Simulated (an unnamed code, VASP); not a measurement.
# One calculation of MnF2, two programs

```
Mn F
1.0
     4.87340    0.00000    0.00000
     0.00000    4.87340    0.00000
     0.00000    0.00000    3.30990
Mn F
2 4
Direct
  0.00000 0.00000 0.00000
  0.50000 0.50000 0.50000
  0.30500 0.30500 0.00000
  0.19500 0.80500 0.50000
  0.69500 0.69500 0.00000
  0.80500 0.19500 0.50000
```

Alike in both runs: task single point; functional PBEsol; k mesh 5 × 5 × 7; occupations gaussian, width 0.05 eV; collinear spin; Hubbard terms Mn d U = 4.0 eV.

```csv
,VASP,unnamed code
version,VASP 6.6.1,unnamed code
potentials or method,"VASP PAW PBE potentials, release 64 (Mn_pv, F)","scalar-relativistic, plane waves, PAW"
plane-wave cutoff (eV),520,420
valence electrons in the cell,54,58
```

```tsv
	VASP	unnamed code	unnamed code less VASP
gap on the k mesh at the Fermi level (eV)	3.41	2.70	-0.707
least direct gap on the mesh (eV)	3.44	2.70	-0.742
pressure (GPa)	0.2	-5.2	-5.41
traceless stress, the component that is largest in VASP (GPa)	-0.19	-0.15	+0.033
rms of the force components (eV/Å)	0.005	0.122	+0.1170
net moment per atom (μB)	0.00	0.33	+0.333
size of the moment on the site where the two differ most (μB)	4.67	0.85	-3.814
```

The net moments are unlike, so the other rows may belong to different states. VASP's potentials were made for PBE, not for PBEsol. Site moments also hang on the region over which each program counts them. The programs project onto different local orbitals, so the same U acts differently, and such runs can settle in different states. Atom by atom the forces differ by 0.121 eV/Å (rms over components). VASP's potentials hold 54 valence electrons a cell and the unnamed code's 58, so a difference there can come from the potentials and not from the codes. The unnamed code's warnings: specified occupation not kept, symmetry narrowed by occupation matrices.

Time and hardware:

- unnamed code: 116 s of wall time on 4 threads of an Intel Xeon 6975P-C (Granite Rapids), started by `dft run input.yaml --threads 4 --pin off --max-ram 6144MiB --backend cpu --events-out ev --progress --plain --runs-dir out`.

Each time is that of a single run on a shared host, so it is rough. A time includes anything else that the run computed. The unnamed code was a development build.
